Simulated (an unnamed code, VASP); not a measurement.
# One calculation of Ir5Ru, two programs

```xyz
6
Lattice="2.7293 0.0000 0.0000 0.0000 2.7293 0.0000 0.0000 0.0000 11.5794" Properties=species:S:1:pos:R:3 pbc="T T T"
Ru    0.0000    0.0000    0.0000
Ir    1.3647    1.3647    1.8958
Ir    0.0000    0.0000    3.8607
Ir    1.3647    1.3647    5.7897
Ir    0.0000    0.0000    7.7187
Ir    1.3647    1.3647    9.6836
```

Alike in both runs: task single point; functional r2SCAN; k mesh 14 × 14 × 4; occupations gaussian, width 0.1 eV; no spin polarisation.

|  | VASP | unnamed code |
| --- | --- | --- |
| version | VASP 6.6.1 | unnamed code |
| potentials or method | VASP PAW PBE potentials, release 64 (Ru_pv, Ir) | scalar-relativistic, plane waves, PAW |
| plane-wave cutoff (eV) | 520 | 500 |
| valence electrons in the cell | 59 | 101 |

```tsv
	VASP	unnamed code	unnamed code less VASP
gap on the k mesh at the Fermi level (eV)	none	none	-
pressure (GPa)	-5.1	-7.2	-2.08
traceless stress, the component that is largest in VASP (GPa)	0.10	0.09	-0.005
rms of the force components (eV/Å)	0.011	0.011	+0.0001
```

VASP's potentials were made for PBE, not for r2SCAN. Atom by atom the forces differ by 0.008 eV/Å (rms over components). A gap of «none» marks a metal or a gap that the smearing closes. VASP's potentials hold 59 valence electrons a cell and the unnamed code's 101, so a difference there can come from the potentials and not from the codes.

Spin-orbit coupling is off throughout.

Time and hardware:

|  | VASP | unnamed code |
| --- | --- | --- |
| wall time | not given | 5.8 min |
| run on | 1 core | 1 thread |
| processor | Intel Xeon 8259CL | Arm Neoverse N1 |
| launch command | `mpirun -np 1 vasp_std > vasp.out` | `dft run input.yaml --threads 1 --pin off --max-ram 2560MiB --backend cpu --events-out ev --progress --plain --runs-dir out` |

Each run was timed once on a shared host, so it is rough. A time includes anything else that the run computed. The unnamed code was a development build. These times show the scale of the cost.
